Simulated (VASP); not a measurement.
Input of a VASP 6.6.1 run:

File INCAR:

```
PREC = Accurate
ENCUT = 600
EDIFF = 1E-6
ISMEAR = -1
SIGMA = 0.05
LREAL = False
LASPH = True
NELM = 120
ALGO = Normal
ISIF = 2
LWAVE = False
LCHARG = True
LELF = True
LVHAR = True
NBANDS = 24
GGA_COMPAT = False
```

KPOINTS

```
Automatic mesh
0
Gamma
  8 8 8
```

Contents of POSCAR:

```
HfWC2
1.0
    1.5880800000      0.9168800000      5.2130700000
   -1.5880800000      0.9168800000      5.2130700000
    0.0000000000     -1.8337600000      5.2130700000
Hf W C
1 1 2
Direct
    0.0000000000      0.0000000000      0.0000000000
    0.5000000000      0.5000000000      0.5000000000
    0.2457500000      0.2457500000      0.2457500000
    0.7542500000      0.7542500000      0.7542500000
```

Potentials or basis: VASP PAW LDA potentials, release 64 (Hf_pv, W_sv, C).

The run is started by

```console
$ cat potpaw_LDA.64/Hf_pv/POTCAR potpaw_LDA.64/W_sv/POTCAR potpaw_LDA.64/C/POTCAR > POTCAR
$ mpirun -np 1 vasp_std > vasp.out
```

Problem. Estimate the band gap on the k mesh.

Solution. Zero (bands 16 and 17 overlap by 1.46 eV).

Problem. Predict the largest force.

Solution. 0.025 eV/Å.

Problem. Estimate the pressure.

Solution. -13.5 GPa.

Forces in eV/Å, atoms in the order of the input:
```
Hf   0.000  0.000  0.000
W    0.000  0.000  0.000
C    0.000  0.000 -0.025
C    0.000  0.000  0.025
```

Caveat: the cell stands under tension; spin-orbit coupling is left out, which moves the levels of the heavy elements.

Time and hardware: the LDA single point behind this (4 atoms in its input) needed 3.7 min of wall time on one MPI rank of Intel Xeon 8481C. The host was shared with other jobs, which can slow a run.
